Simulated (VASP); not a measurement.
# Ru in VASP: further runs

Runs on Ru. Level: PBE. Tasks: single point.

All numbers are computed with VASP 6.6.1; they aren't measurements. Logs are shortened: lines on timing, memory, paths and dates and some standing lists are left out, and cuts for length are marked.

**1. The cell of the first run**

The cell holds a slab with vacuum, 6 atoms: a = 2.720 Å, b = 4.297 Å, c = 20.838 Å, α = 90.00°, β = 90.00°, γ = 90.00°.

**2. Single point, PBE**

The input, INCAR:

```
SYSTEM = Ru
ALGO = Normal
DIPOL = 0.5 0.5 0.322
EDIFF = 1E-6
ENCUT = 400
GGA = PE
GGA_COMPAT = .False.
IDIPOL = 3
ISIF = 2
ISMEAR = 0
LASPH = .True.
LCHARG = .True.
LDIPOL = .True.
LELF = .True.
LREAL = .False.
LVACPOTAV = .True.
LVHAR = .True.
LWAVE = .False.
NBANDS = 51
NELM = 120
NELMDL = -8
PREC = Accurate
SIGMA = 0.1
```

The input, KPOINTS:

```
k-points
0
Gamma
  10 6 1
  0 0 0
```

The input, POSCAR:

```
Ru
1.0
    2.7197977462      0.0000000000      0.0000000000
    0.0000000000      4.2966597640      0.0000000000
    0.0000000000      0.0000000000     20.8383397922
Ru
6
Direct
    0.0000000000      0.7500000000      0.1919538716
    0.5000000000      0.2500000000      0.2296314404
    0.5000000000      0.7500000000      0.3049865779
    0.0000000000      0.2500000000      0.3407382308
    0.0000000000      0.7500000000      0.4168575090
    0.5000000000      0.2500000000      0.4481326193
```

Potentials or basis: VASP PAW PBE potentials, release 64 (Ru_pv).

Run with:

```console
$ cat potpaw_PBE.64/Ru_pv/POTCAR > POTCAR
$ mpirun -np 1 vasp_std > vasp.out
```

OUTCAR:

```text
SYSTEM = Ru
   EDIFF = 1E-6
   ENCUT = 400
   GGA = PE
   ISIF = 2
   ISMEAR = 0
   LASPH = .True.
   LREAL = .False.
   NELM = 120
   NELMDL = -8
   PREC = Accurate

 ion  position               nearest neighbor table
   1  0.000  0.750  0.192-   2 2.66   2 2.66   2 2.66   2 2.66   3 2.72   3 2.72
   2  0.500  0.250  0.230-   3 2.66   3 2.66   1 2.66   1 2.66   1 2.66   1 2.66   4 2.69   4 2.69

   3  0.500  0.750  0.305-   4 2.65   4 2.65   4 2.65   4 2.65   2 2.66   2 2.66   5 2.70   5 2.70
                             1 2.72   1 2.72
   4  0.000  0.250  0.341-   6 2.62   6 2.62   3 2.65   3 2.65   3 2.65   3 2.65   5 2.67   5 2.67
                             2 2.69   2 2.69
   5  0.000  0.750  0.417-   6 2.62   6 2.62   6 2.62   6 2.62   4 2.67   4 2.67   3 2.70   3 2.70

   6  0.500  0.250  0.448-   4 2.62   4 2.62   5 2.62   5 2.62   5 2.62   5 2.62

  LATTYP: Found a simple orthorhombic cell.
 ALAT       =     2.7197977462
 B/A-ratio  =     1.5797717937
 C/A-ratio  =     7.6617240460

  Lattice vectors:

 A1 = (   2.7197977462,   0.0000000000,   0.0000000000)
 A2 = (   0.0000000000,   4.2966597640,   0.0000000000)
 A3 = (   0.0000000000,   0.0000000000,  20.8383397922)

Analysis of symmetry for initial positions (statically):
=====================================================================
 Subroutine PRICEL returns:
 Original cell was already a primitive cell.

 Routine SETGRP: Setting up the symmetry group for a
 simple orthorhombic supercell.

 Subroutine GETGRP returns: Found  4 space group operations
 (whereof  2 operations were pure point group operations)
 out of a pool of  8 trial point group operations.

The static configuration has the point symmetry C_1h.
 The point group associated with its full space group is C_2v.

Analysis of symmetry for dynamics (positions and initial velocities):
=====================================================================
 Subroutine PRICEL returns:
 Original cell was already a primitive cell.

 Routine SETGRP: Setting up the symmetry group for a
 simple orthorhombic supercell.

 Subroutine GETGRP returns: Found  4 space group operations
 (whereof  2 operations were pure point group operations)
 out of a pool of  8 trial point group operations.

The dynamic configuration has the point symmetry C_1h.
 The point group associated with its full space group is C_2v.

 Subroutine INISYM returns: Found  4 space group operations
 (whereof  2 operations are pure point group operations),
 and found     1 'primitive' translations

----------------------------------------------------------------------------------------

                                     Primitive cell

  volume of cell :     243.5178

  direct lattice vectors                    reciprocal lattice vectors
     2.719797746  0.000000000  0.000000000     0.367674398  0.000000000  0.000000000
     0.000000000  4.296659764  0.000000000     0.000000000  0.232738931  0.000000000
     0.000000000  0.000000000 20.838339792     0.000000000  0.000000000  0.047988468

  length of vectors
     2.719797746  4.296659764 20.838339792     0.367674398  0.232738931  0.047988468

  position of ions in fractional coordinates (direct lattice)
     0.000000000  0.750000000  0.191953872
     0.500000000  0.250000000  0.229631440
     0.500000000  0.750000000  0.304986578
     0.000000000  0.250000000  0.340738231
     0.000000000  0.750000000  0.416857509
     0.500000000  0.250000000  0.448132619

  ion indices of the primitive-cell ions
   primitive index   ion index
                 1           1
                 2           2
                 3           3
                 4           4
                 5           5
                 6           6

----------------------------------------------------------------------------------------

 KPOINTS: k-points

Automatic generation of k-mesh.
 Grid dimensions read from file:
 generate k-points for:   10    6    1

 Generating k-lattice:

  Cartesian coordinates                     Fractional coordinates (reciprocal lattice)
     0.036767440  0.000000000  0.000000000     0.100000000  0.000000000  0.000000000
     0.000000000  0.038789822  0.000000000     0.000000000  0.166666667  0.000000000
     0.000000000  0.000000000  0.047988468     0.000000000  0.000000000  1.000000000

  Length of vectors
     0.036767440  0.038789822  0.047988468

  Shift w.r.t. Gamma in fractional coordinates (k-lattice)
     0.000000000  0.000000000  0.000000000

 Subroutine IBZKPT returns following result:
 ===========================================

 Found     24 irreducible k-points:

 Following reciprocal coordinates:
            Coordinates               Weight
  0.000000  0.000000  0.000000      1.000000
  0.100000  0.000000  0.000000      2.000000
  0.200000  0.000000  0.000000      2.000000
  0.300000  0.000000  0.000000      2.000000
  0.400000  0.000000  0.000000      2.000000
  0.500000  0.000000  0.000000      1.000000
[... 16 lines left out ...]
  0.400000  0.500000  0.000000      2.000000
  0.500000  0.500000  0.000000      1.000000
   k-points           NKPTS =     24   k-points in BZ     NKDIM =     24   number of bands    NBANDS=     51
   number of dos      NEDOS =    301   number of ions     NIONS =      6
   total plane-waves  NPLWV =  70560
   dimension x,y,z NGX =    18 NGY =   28 NGZ =  140
   dimension x,y,z NGXF=    36 NGYF=   56 NGZF=  280
   ions per type =               6
   NGX,Y,Z   is equivalent  to a cutoff of  11.00, 10.83, 11.17 a.u.
   NGXF,Y,Z  is equivalent  to a cutoff of  22.00, 21.67, 22.34 a.u.
 SYSTEM =  Ru
   PREC   = accura    normal or accurate (medium, high low for compatibility)
   ISTART =      0    job   : 0-new  1-cont  2-samecut
   ICHARG =      2    charge: 1-file 2-atom 10-const
   ISPIN  =      1    spin polarized calculation?
   LNONCOLLINEAR =      F non collinear calculations
   LSORBIT =      F    spin-orbit coupling
   LASPH  =      T    aspherical Exc in radial PAW
   ENCUT  =  400.0 eV  29.40 Ry    5.42 a.u.   4.44  7.01 33.98*2*pi/ulx,y,z
   NELM   =    120;   NELMIN=  2; NELMDL= -8     # of ELM steps
   EDIFF  = 0.1E-05   stopping-criterion for ELM
   LREAL  =      F    real-space projection
   EDIFFG = 0.1E-04   stopping-criterion for IOM
   NSW    =      0    number of steps for IOM
   IBRION =     -1    ionic relax: 0-MD 1-quasi-New 2-CG
   NFREE  =      0    steps in history (QN), initial steepest desc. (CG)
   ISIF   =      2    stress and relaxation
   ISYM   =      2    0-nonsym 1-usesym 2-fastsym
   POTIM  = 0.5000    time-step for ionic-motion
   TEBEG  =    0.0;   TEEND  =   0.0 temperature during run
   PSTRESS=    0.0 pullay stress
   NELECT =      84.0000    total number of electrons
   NUPDOWN=      -1.0000    fix difference up-down
   EMIN   =  10.00;   EMAX   =-10.00  energy-range for DOS
   EFERMI =   0.00;   METHOD = LEGACY
   ISMEAR =     0;   SIGMA  =   0.10  broadening in eV -4-tet -1-fermi 0-gaus
   EFERMI_NEDOS =   21; number of points for ismear=-14 and -15
   IALGO  =     38    algorithm
   IMIX   =      4    mixing-type and parameters
     AMIX     =   0.40;   BMIX     =  1.00
     AMIX_MAG =   1.60;   BMIX_MAG =  1.00
  volume/ion in A,a.u.               =      40.59       273.89
  Fermi-wavevector in a.u.,A,eV,Ry     =   1.148130  2.169651 17.935231  1.318202
  Thomas-Fermi vector in A             =   2.284806
   LORBIT       =      0    0 simple, 1 ext, 2 COOP (PROOUT), +10 PAW based schemes
   GGA     = PE    functional components
   LHFCALC =     F    Hartree Fock is set to
   AEXX    =    0.0000 exact exchange contribution
   IVDW    =     0    specifies the selected vdW correction
   LEPSILON=     F    determine dielectric tensor
   LRPA    =     F    only Hartree local field effects (RPA)
 non-spin polarized calculation
 Gauss-broadening in eV      SIGMA  =   0.10
  energy-cutoff  :      400.00
  volume of cell :      243.52
 maximum number of plane-waves:      4470
 NGX is ok and might be reduce to    18

 dipolmoment           0.000000      0.000000     -0.087367 electrons x Angstroem

 number of electron      84.0000047 magnetization

 dipolmoment           0.000000      0.000000      0.005128 electrons x Angstroem

 Free energy of the ion-electron system (eV)
  ---------------------------------------------------
  ext. energy  EPLUGINS =         0.00000000
  ---------------------------------------------------
  free energy    TOTEN  =       -51.06177624 eV

  energy without entropy =      -51.01716112  energy(sigma->0) =      -51.03946868

 E-fermi :   1.1821     XC(G=0):  -5.7229

 val. band max:        1.1713471661   @ k =   0.4000   0.0000   0.0000
 cond. band min:       1.1831071955   @ k =   0.5000   0.0000   0.0000
 fundamental gap:      0.0117600295
 Fermi energy:         1.1821063863

 k-point     1 :       0.0000    0.0000    0.0000
  band No.  band energies     occupation
      1     -42.4188      2.00000
      2     -42.1954      2.00000
      3     -42.0441      2.00000
      4     -42.0041      2.00000
      5     -41.9088      2.00000
      6     -41.8496      2.00000
[... 43 lines left out ...]
     50       3.0676      0.00000
     51       3.2455      0.00000

 k-point     2 :       0.1000    0.0000    0.0000
  band No.  band energies     occupation
      1     -42.3951      2.00000
      2     -42.1839      2.00000
      3     -42.0249      2.00000
      4     -41.9984      2.00000
      5     -41.8989      2.00000
      6     -41.8889      2.00000
[... 43 lines left out ...]
     50       2.9220      0.00000
     51       3.0538      0.00000

 k-point     3 :       0.2000    0.0000    0.0000
  band No.  band energies     occupation
      1     -42.3277      2.00000
      2     -42.1607      2.00000
      3     -42.0315      2.00000
      4     -41.9744      2.00000
      5     -41.9714      2.00000
      6     -41.8319      2.00000
[... 1123 lines left out ...]
     50       3.9950      0.00000
     51       4.2830      0.00000

 k-point    24 :       0.5000    0.5000    0.0000
  band No.  band energies     occupation
      1     -42.4487      2.00000
      2     -42.3868      2.00000
      3     -42.2314      2.00000
      4     -42.1241      2.00000
      5     -41.9897      2.00000
      6     -41.9800      2.00000
[... 43 lines left out ...]
     50       4.5021      0.00000
     51       5.3157      0.00000

------------------------ aborting loop because EDIFF is reached ----------------------------------------

  FORCE on cell =-STRESS in cart. coord.  units (eV):
  Direction    XX          YY          ZZ          XY          YZ          ZX
  --------------------------------------------------------------------------------------
  -------------------------------------------------------------------------------------
  Total       -5.2907503     -3.9517158     -2.0362813      0.0000000      0.0000000      0.0000000
  in kB      -34.8094495    -25.9995358    -13.3973117      0.0000000      0.0000000      0.0000000
  external PRESSURE =     -24.7354323 kB  Pullay stress =       0.0000000 kB

 VOLUME and BASIS-vectors are now :
 -----------------------------------------------------------------------------
  energy-cutoff  :      400.00
  volume of cell :      243.52
      direct lattice vectors                 reciprocal lattice vectors
     2.719797746  0.000000000  0.000000000     0.367674398  0.000000000  0.000000000
     0.000000000  4.296659764  0.000000000     0.000000000  0.232738931  0.000000000
     0.000000000  0.000000000 20.838339792     0.000000000  0.000000000  0.047988468

 POSITION                                       TOTAL-FORCE (eV/Angst)
 -----------------------------------------------------------------------------------
      0.00000      3.22249      4.00000         0.000000      0.000000      1.014355
      1.35990      1.07416      4.78514         0.000000      0.000000     -0.639156
      1.35990      3.22249      6.35541         0.000000      0.000000     -0.230069
      0.00000      1.07416      7.10042         0.000000      0.000000     -0.142760
      0.00000      3.22249      8.68662         0.000000      0.000000     -0.026511
      1.35990      1.07416      9.33834         0.000000      0.000000      0.024141
 -----------------------------------------------------------------------------------
    total drift:                                0.000000      0.000000      0.000236

  FREE ENERGIE OF THE ION-ELECTRON SYSTEM (eV)
  ---------------------------------------------------
  free  energy   TOTEN  =       -51.0617762419 eV

  energy  without entropy=      -51.0171611182  energy(sigma->0) =      -51.03946868

 vacuum level on the upper side and lower side of the slab         5.974         5.894
```

It took 9.9 min on 1 thread of Intel Xeon 8481C, shared host; peak memory 0.32 GiB.

What came out:

- Free energy: -51.0618 eV
- Largest force: 1.014 eV/Å
- Band gap on the k mesh: zero (bands 42 and 43 overlap by 1.04 eV)

Forces in eV/Å, atoms in the order of the input:
```
Ru   0.000  0.000  1.014
Ru   0.000  0.000 -0.639
Ru   0.000  0.000 -0.230
Ru   0.000  0.000 -0.143
Ru   0.000  0.000 -0.027
Ru   0.000  0.000  0.024
```

Levels at points of the mesh, in eV from the Fermi level:
```
           k point  band 39  band 40  band 41  band 42  band 43  band 44  band 45  band 46
(0.00, 0.00, 0.00)    -1.35    -1.19    -0.85    -0.78    -0.44    -0.40     0.02     0.05
(0.50, 0.00, 0.00)     0.00     0.06     0.06     0.18     0.96     1.05     1.41     1.43
(0.00, 0.50, 0.00)    -0.82    -0.71    -0.55    -0.40     0.32     0.34     0.41     0.48
(0.50, 0.50, 0.00)    -0.02     0.12     0.50     0.55     1.06     1.12     1.41     1.41
```

**3. Single point, PBE**

INCAR is that of step 2.

KPOINTS is that of step 2.

The input, POSCAR:

```
Ru
1.0
    2.7197977463      0.0000000000      0.0000000000
    0.0000000000      4.2966597637      0.0000000000
    0.0000000000      0.0000000000     20.8383397203
Ru
6
Direct
    0.0000000000      0.7500000000      0.1919538722
    0.5000000000      0.2500000000      0.2296314412
    0.5000000000      0.7500000000      0.3049865789
    0.0000000000      0.2500000000      0.3407382299
    0.0000000000      0.7500000000      0.4168575065
    0.5000000000      0.2500000000      0.4481326174
```

Potentials or basis: VASP PAW PBE potentials, release 64 (Ru_pv).

Run with:

```console
$ cat potpaw_PBE.64/Ru_pv/POTCAR > POTCAR
$ mpirun -np 1 vasp_std > vasp.out
```

It took 13 min on 1 thread of Intel Xeon 8481C, shared host; peak memory 0.32 GiB.

The run converged. Its results:

| Quantity | Value |
| --- | --- |
| Free energy | -51.0618 eV |
| Largest force | 1.014 eV/Å |
| Band gap on the k mesh | zero (bands 42 and 43 overlap by 1.04 eV) |

Forces in eV/Å, atoms in the order of the input:
```
Ru   0.000  0.000  1.014
Ru   0.000  0.000 -0.639
Ru   0.000  0.000 -0.230
Ru   0.000  0.000 -0.143
Ru   0.000  0.000 -0.027
Ru   0.000  0.000  0.024
```

Levels at points of the mesh, in eV from the Fermi level:
```csv
k point,band 40,band 41,band 42,band 43,band 44,band 45
"(0.00, 0.00, 0.00)",-1.19,-0.85,-0.78,-0.44,-0.40,0.02
"(0.50, 0.00, 0.00)",0.06,0.06,0.18,0.96,1.05,1.41
"(0.00, 0.50, 0.00)",-0.71,-0.55,-0.40,0.32,0.34,0.41
"(0.50, 0.50, 0.00)",0.12,0.50,0.55,1.06,1.12,1.41
```
